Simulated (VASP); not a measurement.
N, 4 atoms in the cell. Symmetry: P2_13, No. 198, cubic system. Conventional cell: a = 5.703 Å, b = 5.703 Å, c = 5.703 Å, α = 90.00°, β = 90.00°, γ = 90.00°. N (site symmetry 3) has 12 N at 3.86 to 4.23 Å within 5.1 Å. 

- Program: VASP 6.6.1
- Task: single point
- Functional: LDA
- Potentials or basis: VASP PAW LDA potentials, release 64 (N)
- Cutoff: 600 eV
- k mesh: 4 × 4 × 4
- Occupations: fermi-dirac, width 0.1 eV
- Spin: no spin polarisation
- Dipole correction: no
- Further INCAR settings: ALGO = Normal; EDIFF = 1e-06; NBANDS = 18

Potentials or basis: VASP PAW LDA potentials, release 64 (N).

The run is started by

```bash
$ cat potpaw_LDA.64/N/POTCAR > POTCAR
$ mpirun -np 1 vasp_std > vasp.out
```

Hardware: 1 thread of Intel Xeon 8481C, with other jobs on the host.

Q: Estimate the wall time of this run.

A: Wall time 28 s on 1 thread of Intel Xeon 8481C (shared host), peak memory 0.24 GiB. Counts: scf iterations 12, k points 11.
